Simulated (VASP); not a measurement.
# AlNi (Pm-3m) in VASP: single point with LDA

Aim: the single point of AlNi with LDA.

All numbers are computed with VASP 6.6.1; they aren't measurements. Logs are shortened: lines on timing, memory, paths and dates and some standing lists are left out, and cuts for length are marked.

## Step 1: The cell of the first run

The structure is cubic, space group Pm-3m (No. 221). Conventional cell: a = 2.881 Å, b = 2.881 Å, c = 2.881 Å, α = 90.00°, β = 90.00°, γ = 90.00°. Al (site symmetry m-3m) has 8 Ni at 2.50 Å and 6 Al at 2.88 Å within 3.3 Å. Within 3.3 Å of Ni (site symmetry m-3m) lie 8 Al at 2.50 Å and 6 Ni at 2.88 Å.

## Step 2: Single point, LDA, collinear spin, ferromagnetic start

Input file INCAR:

```
PREC = Accurate
ENCUT = 600
EDIFF = 1E-6
ISMEAR = -1
SIGMA = 0.1
LREAL = F
LASPH = T
NELM = 200
ALGO = Normal
ISIF = 2
LWAVE = F
LCHARG = F
ISPIN = 2
MAGMOM = 0 1.5
LORBIT = 11
LMAXMIX = 4
NBANDS = 18
GGA_COMPAT = F
```

Input file KPOINTS:

```
regular mesh
0
Gamma
  9 9 9
```

Input file POSCAR:

```
AlNi
1.0
    2.8810000000      0.0000000000      0.0000000000
    0.0000000000      2.8810000000      0.0000000000
    0.0000000000      0.0000000000      2.8810000000
Al Ni
1 1
Direct
    0.0000000000      0.0000000000      0.0000000000
    0.5000000000      0.5000000000      0.5000000000
```

Potentials or basis: VASP PAW LDA potentials, release 64 (Al, Ni).

Started as:

```sh
$ cat potpaw_LDA.64/Al/POTCAR potpaw_LDA.64/Ni/POTCAR > POTCAR
$ mpirun -np 1 vasp_std > vasp.out
```

OUTCAR:

```text
PREC = Accurate
   ENCUT = 600
   EDIFF = 1E-6
   ISMEAR = -1
   LREAL = F
   LASPH = T
   NELM = 200
   ISIF = 2
   ISPIN = 2
   LORBIT = 11

 ion  position               nearest neighbor table
   1  0.000  0.000  0.000-   2 2.50   2 2.50   2 2.50   2 2.50   2 2.50   2 2.50   2 2.50   2 2.50

   2  0.500  0.500  0.500-   1 2.50   1 2.50   1 2.50   1 2.50   1 2.50   1 2.50   1 2.50   1 2.50

  LATTYP: Found a simple cubic cell.
 ALAT       =     2.8810000000

  Lattice vectors:

 A1 = (   2.8810000000,   0.0000000000,   0.0000000000)
 A2 = (   0.0000000000,   2.8810000000,   0.0000000000)
 A3 = (   0.0000000000,   0.0000000000,   2.8810000000)

Analysis of symmetry for initial positions (statically):
=====================================================================
 Subroutine PRICEL returns:
 Original cell was already a primitive cell.

 Routine SETGRP: Setting up the symmetry group for a
 simple cubic supercell.

 Subroutine GETGRP returns: Found 48 space group operations
 (whereof 48 operations were pure point group operations)
 out of a pool of 48 trial point group operations.

The static configuration has the point symmetry O_h .

Analysis of symmetry for dynamics (positions and initial velocities):
=====================================================================
 Subroutine PRICEL returns:
 Original cell was already a primitive cell.

 Routine SETGRP: Setting up the symmetry group for a
 simple cubic supercell.

 Subroutine GETGRP returns: Found 48 space group operations
 (whereof 48 operations were pure point group operations)
 out of a pool of 48 trial point group operations.

The dynamic configuration has the point symmetry O_h .

Analysis of structural, dynamic, and magnetic symmetry:
=====================================================================
 Subroutine PRICEL returns:
 Original cell was already a primitive cell.

 Routine SETGRP: Setting up the symmetry group for a
 simple cubic supercell.

 Subroutine GETGRP returns: Found 48 space group operations
 (whereof 48 operations were pure point group operations)
 out of a pool of 48 trial point group operations.

The overall configuration has the point symmetry O_h .

 Subroutine INISYM returns: Found 48 space group operations
 (whereof 48 operations are pure point group operations),
 and found     1 'primitive' translations

----------------------------------------------------------------------------------------

                                     Primitive cell

  volume of cell :      23.9128

  direct lattice vectors                    reciprocal lattice vectors
     2.881000000  0.000000000  0.000000000     0.347101701  0.000000000  0.000000000
     0.000000000  2.881000000  0.000000000     0.000000000  0.347101701  0.000000000
     0.000000000  0.000000000  2.881000000     0.000000000  0.000000000  0.347101701

  length of vectors
     2.881000000  2.881000000  2.881000000     0.347101701  0.347101701  0.347101701

  position of ions in fractional coordinates (direct lattice)
     0.000000000  0.000000000  0.000000000
     0.500000000  0.500000000  0.500000000

  ion indices of the primitive-cell ions
   primitive index   ion index
                 1           1
                 2           2

----------------------------------------------------------------------------------------

 KPOINTS: regular mesh

Automatic generation of k-mesh.
 Grid dimensions read from file:
 generate k-points for:    9    9    9

 Generating k-lattice:

  Cartesian coordinates                     Fractional coordinates (reciprocal lattice)
     0.038566856  0.000000000  0.000000000     0.111111111  0.000000000  0.000000000
     0.000000000  0.038566856  0.000000000     0.000000000  0.111111111  0.000000000
     0.000000000  0.000000000  0.038566856     0.000000000  0.000000000  0.111111111

  Length of vectors
     0.038566856  0.038566856  0.038566856

  Shift w.r.t. Gamma in fractional coordinates (k-lattice)
     0.000000000  0.000000000  0.000000000

 Subroutine IBZKPT returns following result:
 ===========================================

 Found     35 irreducible k-points:

 Following reciprocal coordinates:
            Coordinates               Weight
  0.000000  0.000000  0.000000      1.000000
  0.111111  0.000000  0.000000      6.000000
  0.222222  0.000000  0.000000      6.000000
  0.333333  0.000000  0.000000      6.000000
  0.444444  0.000000  0.000000      6.000000
  0.111111  0.111111  0.000000     12.000000
[... 16 lines left out ...]
  0.333333  0.333333  0.111111     24.000000
  0.444444  0.333333  0.111111     48.000000
 [... further k-points ...]
   k-points           NKPTS =     35   k-points in BZ     NKDIM =     35   number of bands    NBANDS=     18
   number of dos      NEDOS =    301   number of ions     NIONS =      2
   total plane-waves  NPLWV =  13824
   dimension x,y,z NGX =    24 NGY =   24 NGZ =   24
   dimension x,y,z NGXF=    48 NGYF=   48 NGZF=   48
   ions per type =               1   1
   NGX,Y,Z   is equivalent  to a cutoff of  13.85, 13.85, 13.85 a.u.
   NGXF,Y,Z  is equivalent  to a cutoff of  27.70, 27.70, 27.70 a.u.
 SYSTEM =  unknown system
   PREC   = accura    normal or accurate (medium, high low for compatibility)
   ISTART =      0    job   : 0-new  1-cont  2-samecut
   ICHARG =      2    charge: 1-file 2-atom 10-const
   ISPIN  =      2    spin polarized calculation?
   LNONCOLLINEAR =      F non collinear calculations
   LSORBIT =      F    spin-orbit coupling
   LASPH  =      T    aspherical Exc in radial PAW
   ENCUT  =  600.0 eV  44.10 Ry    6.64 a.u.   5.75  5.75  5.75*2*pi/ulx,y,z
   NELM   =    200;   NELMIN=  2; NELMDL= -5     # of ELM steps
   EDIFF  = 0.1E-05   stopping-criterion for ELM
   LREAL  =      F    real-space projection
   EDIFFG = 0.1E-04   stopping-criterion for IOM
   NSW    =      0    number of steps for IOM
   IBRION =     -1    ionic relax: 0-MD 1-quasi-New 2-CG
   NFREE  =      0    steps in history (QN), initial steepest desc. (CG)
   ISIF   =      2    stress and relaxation
   ISYM   =      2    0-nonsym 1-usesym 2-fastsym
   POTIM  = 0.5000    time-step for ionic-motion
   TEBEG  =    0.0;   TEEND  =   0.0 temperature during run
   PSTRESS=    0.0 pullay stress
   NELECT =      13.0000    total number of electrons
   NUPDOWN=      -1.0000    fix difference up-down
   EMIN   =  10.00;   EMAX   =-10.00  energy-range for DOS
   EFERMI =   0.00;   METHOD = LEGACY
   ISMEAR =    -1;   SIGMA  =   0.10  broadening in eV -4-tet -1-fermi 0-gaus
   EFERMI_NEDOS =   21; number of points for ismear=-14 and -15
   IALGO  =     38    algorithm
   IMIX   =      4    mixing-type and parameters
     AMIX     =   0.40;   BMIX     =  1.00
     AMIX_MAG =   1.60;   BMIX_MAG =  1.00
  volume/ion in A,a.u.               =      11.96        80.69
  Fermi-wavevector in a.u.,A,eV,Ry     =   1.336122  2.524904 24.289410  1.785221
  Thomas-Fermi vector in A             =   2.464773
   LORBIT       =     11    0 simple, 1 ext, 2 COOP (PROOUT), +10 PAW based schemes
   GGA     = CA    functional components
   LHFCALC =     F    Hartree Fock is set to
   AEXX    =    0.0000 exact exchange contribution
   IVDW    =     0    specifies the selected vdW correction
   LEPSILON=     F    determine dielectric tensor
   LRPA    =     F    only Hartree local field effects (RPA)
 spin polarized calculation
  energy-cutoff  :      600.00
  volume of cell :       23.91
 maximum number of plane-waves:       812
 NGX is ok and might be reduce to    24

 number of electron      13.0000015 magnetization      -0.0020309

 number of electron      13.0000015 magnetization       0.0000730

 Free energy of the ion-electron system (eV)
  ---------------------------------------------------
  ext. energy  EPLUGINS =         0.00000000
  ---------------------------------------------------
  free energy    TOTEN  =       -12.17482960 eV

  energy without entropy =      -12.14566385  energy(sigma->0) =      -12.16024672

 E-fermi :   9.7543     XC(G=0): -12.3012

 val. band max:        9.6919652208   @ k =   0.3333   0.3333   0.0000
 cond. band min:       9.7886667065   @ k =   0.3333   0.1111   0.1111
 fundamental gap:      0.0967014857
 Fermi energy:         9.7543026116

 spin component 1

 k-point     1 :       0.0000    0.0000    0.0000
  band No.  band energies     occupation
      1      -1.3331      1.00000
      2       6.4913      1.00000
      3       6.4913      1.00000
      4       8.1699      1.00000
      5       8.1699      1.00000
      6       8.1699      1.00000
[... 10 lines left out ...]
     17      33.2220      0.00000
     18      33.2220      0.00000
[... 463 lines left out ...]
 k-point    24 :       0.4444    0.3333    0.1111
  band No.  band energies     occupation
      1       3.7478      1.00000
      2       5.3308      1.00000
      3       6.7420      1.00000
      4       7.2402      1.00000
      5       7.7980      1.00000
      6       7.9577      1.00000
[... 10 lines left out ...]
     17      32.2433      0.00000
     18      36.0923      0.00000

 [... further k-points ...]

 spin component 2

 k-point     1 :       0.0000    0.0000    0.0000
  band No.  band energies     occupation
      1      -1.3331      1.00000
      2       6.4913      1.00000
      3       6.4913      1.00000
      4       8.1698      1.00000
      5       8.1698      1.00000
      6       8.1698      1.00000
[... 10 lines left out ...]
     17      33.2220      0.00000
     18      33.2220      0.00000
[... 463 lines left out ...]
 k-point    24 :       0.4444    0.3333    0.1111
  band No.  band energies     occupation
      1       3.7478      1.00000
      2       5.3307      1.00000
      3       6.7419      1.00000
      4       7.2401      1.00000
      5       7.7979      1.00000
      6       7.9576      1.00000
[... 10 lines left out ...]
     17      32.2434      0.00000
     18      36.0924      0.00000

 [... further k-points ...]

------------------------ aborting loop because EDIFF is reached ----------------------------------------

  FORCE on cell =-STRESS in cart. coord.  units (eV):
  Direction    XX          YY          ZZ          XY          YZ          ZX
  --------------------------------------------------------------------------------------
  -------------------------------------------------------------------------------------
  Total       -1.2295213     -1.2295213     -1.2295213      0.0000000     -0.0000000      0.0000000
  in kB      -82.3790692    -82.3790692    -82.3790692      0.0000000     -0.0000000      0.0000000
  external PRESSURE =     -82.3790692 kB  Pullay stress =       0.0000000 kB

 VOLUME and BASIS-vectors are now :
 -----------------------------------------------------------------------------
  energy-cutoff  :      600.00
  volume of cell :       23.91
      direct lattice vectors                 reciprocal lattice vectors
     2.881000000  0.000000000  0.000000000     0.347101701  0.000000000  0.000000000
     0.000000000  2.881000000  0.000000000     0.000000000  0.347101701  0.000000000
     0.000000000  0.000000000  2.881000000     0.000000000  0.000000000  0.347101701

 POSITION                                       TOTAL-FORCE (eV/Angst)
 -----------------------------------------------------------------------------------
      0.00000      0.00000      0.00000         0.000000      0.000000      0.000000
      1.44050      1.44050      1.44050         0.000000      0.000000      0.000000
 -----------------------------------------------------------------------------------
    total drift:                                0.000000      0.000000     -0.000000

  FREE ENERGIE OF THE ION-ELECTRON SYSTEM (eV)
  ---------------------------------------------------
  free  energy   TOTEN  =       -12.1748296019 eV

  energy  without entropy=      -12.1456638465  energy(sigma->0) =      -12.16024672

 total charge

# of ion       s       p       d       tot
------------------------------------------
    1        0.389   0.417   0.000   0.806
    2        0.482   0.518   8.491   9.490
--------------------------------------------------
tot          0.871   0.935   8.491  10.297

 magnetization (x)

# of ion       s       p       d       tot
------------------------------------------
    1        0.000   0.000   0.000   0.000
    2       -0.000  -0.000  -0.000  -0.000
--------------------------------------------------
tot          0.000   0.000  -0.000  -0.000
```

It took 18 s on 1 thread of Intel Xeon (Emerald Rapids), shared host; peak memory 0.15 GiB.

What came out:

| Quantity | Value |
| --- | --- |
| Free energy | -12.1748 eV |
| Pressure | -8.2 GPa |
| Net moment | 0.00 μB per cell |
| Valence electrons inside the program's atomic spheres | Al 0.81; Ni 9.49 |

Caveat: the cell stands under tension; the moments typed at the start vanished in this run.
